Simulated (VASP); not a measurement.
# CuO (Cc) in VASP: a series of runs, part 3 of 3

VASP 6.6.1. Earlier steps stand in the parts before.

## 6. Single point, PBEsol

This run uses another cell than the first one, of 10.37 Å³/atom.

Contents of INCAR:

```
SYSTEM = CuO
ALGO = Normal
EDIFF = 1E-6
ENCUT = 1340
GGA = PS
GGA_COMPAT = .False.
ISIF = 2
ISMEAR = -1
LASPH = .True.
LCHARG = .True.
LELF = .True.
LREAL = .False.
LVHAR = .True.
LWAVE = .False.
NBANDS = 33
NELM = 120
PREC = Accurate
SIGMA = 0.05
```

Contents of KPOINTS:

```
k-points
0
Gamma
  8 8 5
  0 0 0
```

Contents of POSCAR:

```
CuO
1.0
    2.3680965000     -1.7305340000      0.0000000000
    2.3680965000      1.7305340000      0.0000000000
   -0.8691598988      0.0000000000      5.0594363927
Cu O
2 2
Direct
    0.4968000000      0.0032000000      0.5000000000
    0.0032000000      0.4968000000      0.0000000000
    0.4056000000      0.5714000000      0.7537000000
    0.5714000000      0.4056000000      0.2537000000
```

Potentials or basis: VASP PAW PBE potentials, release 64 (Cu_sv_GW, O_h).

Command:

```console
> cat potpaw_PBE.64/Cu_sv_GW/POTCAR potpaw_PBE.64/O_h/POTCAR > POTCAR
> mpirun -np 1 vasp_std > vasp.out
```

OUTCAR:

```text
SYSTEM = CuO
   EDIFF = 1E-6
   ENCUT = 1340
   GGA = PS
   ISIF = 2
   ISMEAR = -1
   LASPH = .True.
   LREAL = .False.
   NELM = 120
   PREC = Accurate

 ion  position               nearest neighbor table
   1  0.497  0.003  0.500-   4 1.92   3 1.94   4 1.99   3 2.03
   2  0.003  0.497  0.000-   3 1.92   4 1.94   3 1.99   4 2.03
   3  0.406  0.571  0.754-   2 1.92   1 1.94   2 1.99   1 2.03
   4  0.571  0.406  0.254-   1 1.92   2 1.94   1 1.99   2 2.03

  LATTYP: Found a base centered monoclinic cell.
 ALAT       =     4.7361930000
 B/A-ratio  =     0.7307700510
 C/A-ratio  =     1.0838979733
 COS(beta)  =    -0.1693097174

  Lattice vectors:

 A1 = (   2.3680965000,  -1.7305340000,   0.0000000000)
 A2 = (   2.3680965000,   1.7305340000,   0.0000000000)
 A3 = (  -0.8691598988,   0.0000000000,   5.0594363927)

Analysis of symmetry for initial positions (statically):
=====================================================================
 Subroutine PRICEL returns:
 Original cell was already a primitive cell.

 Routine SETGRP: Setting up the symmetry group for a
 base centered monoclinic supercell.

 Subroutine GETGRP returns: Found  2 space group operations
 (whereof  1 operations were pure point group operations)
 out of a pool of  4 trial point group operations.

The static configuration has the point symmetry C_1 .
 The point group associated with its full space group is C_1h.

Analysis of symmetry for dynamics (positions and initial velocities):
=====================================================================
 Subroutine PRICEL returns:
 Original cell was already a primitive cell.

 Routine SETGRP: Setting up the symmetry group for a
 base centered monoclinic supercell.

 Subroutine GETGRP returns: Found  2 space group operations
 (whereof  1 operations were pure point group operations)
 out of a pool of  4 trial point group operations.

The dynamic configuration has the point symmetry C_1 .
[... 121 lines left out ...]
   IALGO  =     38    algorithm
   IMIX   =      4    mixing-type and parameters
     AMIX     =   0.40;   BMIX     =  1.00
     AMIX_MAG =   1.60;   BMIX_MAG =  1.00
  volume/ion in A,a.u.               =      10.37        69.96
  Fermi-wavevector in a.u.,A,eV,Ry     =   1.742452  3.292758 41.309201  3.036141
  Thomas-Fermi vector in A             =   2.814715
   LORBIT       =      0    0 simple, 1 ext, 2 COOP (PROOUT), +10 PAW based schemes
   GGA     = PS    functional components
   LHFCALC =     F    Hartree Fock is set to
   AEXX    =    0.0000 exact exchange contribution
   IVDW    =     0    specifies the selected vdW correction
   LEPSILON=     F    determine dielectric tensor
   LRPA    =     F    only Hartree local field effects (RPA)
 non-spin polarized calculation
  energy-cutoff  :     1340.00
  volume of cell :       41.47
 maximum number of plane-waves:      4646
   NGX = 17   NGY = 17   NGZ = 31

 number of electron      50.0000005 magnetization

 Free energy of the ion-electron system (eV)
  ---------------------------------------------------
  ext. energy  EPLUGINS =         0.00000000
  ---------------------------------------------------
  free energy    TOTEN  =       -21.47589799 eV

  energy without entropy =      -21.45883733  energy(sigma->0) =      -21.46736766

 E-fermi :   5.6557     XC(G=0): -12.4230

 val. band max:        5.6392209110   @ k =  -0.2500   0.0000   0.2000
 cond. band min:       5.6822702226   @ k =  -0.3750   0.3750   0.4000
 fundamental gap:      0.0430493115
 Fermi energy:         5.6557497427

 k-point     1 :       0.0000    0.0000    0.0000
  band No.  band energies     occupation
      1    -106.5458      2.00000
      2    -106.5452      2.00000
      3     -64.2240      2.00000
      4     -64.2238      2.00000
      5     -64.1980      2.00000
      6     -64.1895      2.00000
[... 853 lines left out ...]
     32      20.2156      0.00000
     33      20.8154      0.00000

 [... further k-points ...]

------------------------ aborting loop because EDIFF is reached ----------------------------------------

  FORCE on cell =-STRESS in cart. coord.  units (eV):
  Direction    XX          YY          ZZ          XY          YZ          ZX
  --------------------------------------------------------------------------------------
  -------------------------------------------------------------------------------------
  Total       -1.8524664     -0.8665669     -1.9393081      0.0000000      0.0000000     -0.1808672
  in kB      -71.5730037    -33.4811979    -74.9282753      0.0000000      0.0000000     -6.9880938
  external PRESSURE =     -59.9941590 kB  Pullay stress =       0.0000000 kB

 VOLUME and BASIS-vectors are now :
 -----------------------------------------------------------------------------
  energy-cutoff  :     1340.00
  volume of cell :       41.47
      direct lattice vectors                 reciprocal lattice vectors
     2.368096500 -1.730534000  0.000000000     0.211140044 -0.288928157  0.036271720
     2.368096500  1.730534000  0.000000000     0.211140044  0.288928157  0.036271720
    -0.869159899  0.000000000  5.059436393     0.000000000  0.000000000  0.197650474

 POSITION                                       TOTAL-FORCE (eV/Angst)
 -----------------------------------------------------------------------------------
      0.74947     -0.85419      2.52972        -0.563782     -0.296293      0.209049
      1.18405      0.85419      0.00000        -0.563782      0.296293      0.209049
      1.65854      0.28692      3.81330         0.563782     -0.445533     -0.209049
      2.09312     -0.28692      1.28358         0.563782      0.445533     -0.209049
 -----------------------------------------------------------------------------------
    total drift:                               -0.000417     -0.000000      0.000135

  FREE ENERGIE OF THE ION-ELECTRON SYSTEM (eV)
  ---------------------------------------------------
  free  energy   TOTEN  =       -21.4758979862 eV

  energy  without entropy=      -21.4588373265  energy(sigma->0) =      -21.46736766
```

OSZICAR:

```text
N       E                     dE             d eps       ncg     rms          rms(c)
DAV:   1     0.133102454244E+04    0.13310E+04   -0.50431E+04  9335   0.872E+03
DAV:   2     0.143497245044E+03   -0.11875E+04   -0.11429E+04 10492   0.157E+03
DAV:   3    -0.184884411541E+02   -0.16199E+03   -0.15585E+03 12110   0.638E+02
DAV:   4    -0.270798234384E+02   -0.85914E+01   -0.84455E+01 10547   0.176E+02
DAV:   5    -0.274018544809E+02   -0.32203E+00   -0.31920E+00 11155   0.294E+01    0.176E+01
DAV:   6    -0.262510046812E+02    0.11508E+01   -0.47821E+01 10692   0.372E+02    0.171E+01
DAV:   7    -0.213846154844E+02    0.48664E+01   -0.16625E+01  9964   0.302E+02    0.398E+00
DAV:   8    -0.214983047051E+02   -0.11369E+00   -0.19987E+00 10204   0.134E+01    0.202E+00
DAV:   9    -0.214774887311E+02    0.20816E-01   -0.78145E-02 11580   0.124E+01    0.466E-01
DAV:  10    -0.214757892805E+02    0.16995E-02   -0.79252E-03 11548   0.318E+00    0.181E-01
DAV:  11    -0.214759375390E+02   -0.14826E-03   -0.16263E-03 11804   0.728E-01    0.565E-02
DAV:  12    -0.214759004280E+02    0.37111E-04   -0.15308E-04 11074   0.328E-01    0.221E-02
DAV:  13    -0.214758975116E+02    0.29164E-05   -0.27346E-05 10428   0.271E-01    0.375E-03
DAV:  14    -0.214758979862E+02   -0.47462E-06   -0.23835E-07  4660   0.301E-02
   1 F= -.21475898E+02 E0= -.21467368E+02  d E =-.170607E-01
```

stdout:

```text
POSCAR found type information on POSCAR CuO
 POSCAR found :  2 types and       4 ions
 scaLAPACK will be used
 -----------------------------------------------------------------------------
|                                                                             |
|                                                                             |
|     You enforced a specific xc type in the INCAR file but a different       |
|     I HOPE YOU KNOW WHAT YOU ARE DOING!                                     |
|                                                                             |
 -----------------------------------------------------------------------------

 LDA part: xc-table for (Slater+PW92), standard interpolation
 POSCAR, INCAR and KPOINTS ok, starting setup
 FFT: planning ... GRIDC
 FFT: planning ... GRID_SOFT
 FFT: planning ... GRID
 WAVECAR not read
 entering main loop
```

It took 6.6 min on 1 thread of Intel Xeon Platinum 8488C (Sapphire Rapids), shared host; peak memory 0.63 GiB.

Results:

- Free energy: -21.4759 eV
- Pressure: -6.0 GPa
- Largest force: 0.748 eV/Å
- Band gap on the k mesh: zero (bands 25 and 26 overlap by 0.48 eV)

Forces in eV/Å, atoms in the order of the input:
```
Cu  -0.564 -0.296  0.209
Cu  -0.564  0.296  0.209
O    0.564 -0.446 -0.209
O    0.564  0.446 -0.209
```

Caveat: the cell stands under tension; semilocal functionals underestimate gaps, and a narrow one can read as zero; the PAW data sets were made with another functional, which shifts forces and pressure a little; semilocal functionals often make such compounds metallic where correlation or magnetic order opens a gap, which also shifts bond lengths. With open d or f shells a metallic result of PBEsol can be an artefact of self-interaction; +U or a hybrid may open a gap.

## 7. Summary

| level | potentials or basis | cell | k mesh | cutoff (eV) | grid for exact exchange (PRECFOCK) | share of exact exchange | gap on the mesh (eV) | pressure (GPa) | largest force (eV/Å) |
| --- | --- | --- | --- | --- | --- | --- | --- | --- | --- |
| RPBE | VASP PAW PBE potentials, release 64 (Cu_sv_GW, O_h) | a = 2.961, b = 2.961, c = 5.233 Å, angles 97.8, 97.8, 72.3°, 4 atoms | 10 × 10 × 5 | 1340 | - | - | none | 1.1 | 0.69 |
| PBEsol | VASP PAW PBE potentials, release 64 (Cu_sv_GW, O_h) | a = 2.846, b = 2.846, c = 5.129 Å, angles 97.6, 97.6, 72.3°, 4 atoms | 8 × 8 × 5 | 1340 | - | - | none | 3.9 | 0.82 |
| PBE0 | VASP PAW PBE potentials, release 64 (Cu, O) | a = 2.904, b = 2.904, c = 5.132 Å, angles 97.8, 97.8, 72.3°, 4 atoms | 6 × 6 × 4 | 520 | Normal | 0.25 | none | 0.6 | 0.73 |
| LDA | VASP PAW LDA potentials, release 64 (Cu_sv_GW, O) | a = 2.923, b = 2.923, c = 5.166 Å, angles 97.8, 97.8, 72.3°, 4 atoms | 10 × 10 × 5 | 820 | - | - | none | -12.9 | 0.79 |
| PBEsol | VASP PAW PBE potentials, release 64 (Cu_sv_GW, O_h) | a = 2.933, b = 2.933, c = 5.134 Å, angles 97.9, 97.9, 72.3°, 4 atoms | 8 × 8 × 5 | 1340 | - | - | none | -6.0 | 0.75 |

Alike in all rows: task single point; no spin polarisation; smearing fermi-dirac 0.05 eV.

Caveats: some runs use coarse meshes; the PAW data sets were made with another functional, which shifts forces and pressure a little (at least some runs); semilocal functionals often make such compounds metallic where correlation or magnetic order opens a gap, which also shifts bond lengths (at least some runs); semilocal functionals underestimate gaps, and a narrow one can read as zero (at least some runs); the cell stands under pressure (at least some runs); the stress differs along the axes, from -16 to -9 GPa (at least some runs); the cell stands under tension (at least some runs).

Total energies depend on the potentials used, so only differences within one code and one set of settings carry meaning.

The gap in the log of VASP goes by the Fermi energy; the results here count the filled bands.